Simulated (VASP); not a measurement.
A run of VASP 6.6.1 is set up as follows.

POSCAR

```
Bi
1.0
   -1.9814305318      1.9814305318      1.9814305318
    1.9814305318     -1.9814305318      1.9814305318
    1.9814305318      1.9814305318     -1.9814305318
Bi
1
Direct
    0.0000000000      0.0000000000      0.0000000000
```

INCAR.step1

```
SYSTEM = Bi
  PREC = Accurate
  ENCUT = 600
  EDIFF = 1E-5
  ISMEAR = -1
  SIGMA = 0.05
  LREAL = .False.
  LASPH = .True.
  NELM = 60
  ALGO = Normal
  LWAVE = .True.
  LCHARG = .False.
  GGA = PE
  NBANDS = 14
```

Contents of INCAR.step2:

```
SYSTEM = Bi
  PREC = Accurate
  ENCUT = 600
  EDIFF = 1E-7
  ISMEAR = -1
  SIGMA = 0.05
  LREAL = .False.
  LASPH = .True.
  NELM = 60
  ALGO = Normal
  ISIF = 3
  LWAVE = .False.
  LCHARG = .False.
  GGA = B3
  LHFCALC = .True.
  AEXX = 0.2
  AGGAX = 0.72
  AGGAC = 0.81
  ALDAC = 0.19
  PRECFOCK = Normal
  IBRION = 2
  NSW = 60
  EDIFFG = -0.01
  ISTART = 1
```

The input KPOINTS:

```
Automatic mesh
0
Gamma
  5 5 5
  0 0 0
```

Potentials or basis: VASP PAW PBE potentials, release 64 (Bi_d).

The run is started by

```console
$ cat potpaw_PBE.64/Bi_d/POTCAR > POTCAR
$ cp INCAR.step1 INCAR
$ mpirun -np 1 vasp_std > vasp.out
$ cp INCAR.step2 INCAR
$ mpirun -np 1 vasp_std > vasp.out
```

Question: What does it give for the band gap on the k mesh?

Answer: Zero (an odd number of electrons rules out a gap without spin polarisation).

Question: What does it give for the relaxed cell?

Answer: a = 3.472 Å, b = 3.472 Å, c = 3.472 Å, α = 109.47°, β = 109.47°, γ = 109.47°.

Question: Estimate the space group after relaxing (to 0.1 Å).

Answer: Im-3m (No. 229).

Final structure:
```
CELL_PARAMETERS angstrom
-2.00442 2.00442 2.00442
2.00442 -2.00442 2.00442
2.00442 2.00442 -2.00442
ATOMIC_POSITIONS crystal
Bi 0.00000 0.00000 0.00000
```

Caveat: spin-orbit coupling is left out, which moves the levels of the heavy elements.

Timing: the B3LYP cell relaxation behind this took 26 min of wall time on one MPI rank of Intel Xeon Platinum 8559C (Emerald Rapids). The host was shared with other jobs, which can slow a run.
